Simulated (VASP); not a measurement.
A run of VASP 6.6.1:

Contents of INCAR:

```
SYSTEM = MnO2
PREC     = Accurate       ! precision mode
ENCUT    = 600            ! plane-wave cutoff, eV
EDIFF    = 1E-6           ! SCF threshold, eV
ISMEAR   = 0              ! smearing method
SIGMA    = 0.05           ! smearing width, eV
LREAL    = .False.        ! projectors in reciprocal space
LASPH    = .True.         ! aspherical terms in the spheres
NELM     = 200            ! most SCF steps
ALGO     = Normal         ! electronic algorithm
ISIF     = 2              ! what is computed and relaxed
LWAVE    = .False.        ! write WAVECAR
LCHARG   = .False.        ! write CHGCAR
ISPIN    = 2              ! spin polarisation
MAGMOM   = 2.53 -2.53 -0.01 0.01 -0.01 0.01 ! initial moments
LORBIT   = 11             ! projections on sites
LMAXMIX  = 4              ! l up to which the mixer works
LDAU     = .True.         ! DFT+U
LDAUTYPE = 2            
LDAUL    = 2 -1           ! shell
LDAUU    = 4 0            ! U, eV
LDAUJ    = 0 0          
LDAUPRINT= 1            
GGA      = CA             ! functional
NBANDS   = 38             ! bands
GGA_COMPAT= .False.
```

The input KPOINTS:

```
Automatic mesh
0
Gamma
  5 5 8
  0 0 0
```

The input POSCAR:

```
MnO2
1.0
    4.3959987700      0.0000000000      0.0000000000
    0.0000000000      4.3959987700      0.0000000000
    0.0000000000      0.0000000000      2.8709991900
Mn O
2 4
Direct
    0.0000000000      0.0000000000      0.0000000000
    0.5000000000      0.5000000000      0.5000000000
    0.3020000000      0.3020000000      0.0000000000
    0.1980000000      0.8020000000      0.5000000000
    0.6980000000      0.6980000000      0.0000000000
    0.8020000000      0.1980000000      0.5000000000
```

Potentials or basis: VASP PAW LDA potentials, release 64 (Mn_pv, O).

Run with:

```console
$ cat potpaw_LDA.64/Mn_pv/POTCAR potpaw_LDA.64/O/POTCAR > POTCAR
$ mpirun -np 1 vasp_std > vasp.out
```

Hardware: 1 thread of Oxide Virtual Turin-like Processor (shared host).

**Question.** Estimate the wall time of this run.

**Answer.** It took 3 min on 1 thread of Oxide Virtual Turin-like Processor (shared host), peak memory 0.2 GiB. Counts: scf iterations 15, k points 30.
